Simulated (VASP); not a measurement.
C: single point with PBE+D3(BJ)

Crystal: C.

```xyz
2
Lattice="2.4647 0.0000 0.0000 -1.2323 2.1345 0.0000 0.0000 0.0000 3.5720" Properties=species:S:1:pos:R:3 pbc="T T T"
C    -0.0400    1.4230    0.0000
C     1.2723    0.7115    0.0000
```

This cell differs from its parent crystal: atoms displaced along a vibrational mode.

```
Program             : VASP 6.6.1
Task                : single point
Functional          : PBE
Dispersion          : D3(BJ)
Potentials or basis : VASP PAW PBE potentials, release 64 (C)
Cutoff              : 520 eV
k mesh              : 21 × 21 × 12
Occupations         : gaussian, width 0.15 eV
Spin                : no spin polarisation
```

* Pressure: 3.1 GPa
* Largest force: 4.315 eV/Å
* Band gap on the k mesh: zero (bands 4 and 5 overlap by 0.38 eV)
* Dispersion energy per atom: -0.145 eV

Forces in eV/Å, atoms in the order of the input:
```
C    4.295  0.416  0.000
C   -4.295 -0.416  0.000
```

Stress tensor (GPa, compression positive):
```
 5.44  8.03  0.00
 8.03  4.06  0.00
 0.00  0.00 -0.11
```

Levels at points of the mesh, in eV from the Fermi level:
```csv
k point,band 1,band 2,band 3,band 4,band 5,band 6,band 7,band 8,band 9
"(0.00, 0.00, 0.00)",-19.57,-6.84,-4.14,-1.74,3.88,6.80,9.86,11.69,12.55
"(0.00, 0.00, 0.50)",-19.39,-8.26,-4.13,-1.72,6.84,9.20,9.94,11.43,12.80
```

It took 3.2 min on 1 thread of Intel(R) Xeon(R) Platinum 8259CL CPU @ 2.50GHz (Skylake/Cascade Lake), on a shared host, peak memory 0.35 GiB.

Caveat: the cell differs from its parent crystal (atoms displaced along a vibrational mode); the stress differs along the axes, from -0 to 5 GPa; forces of over 1 eV/Å act on the atoms, so gaps and moduli don't describe the material at rest.
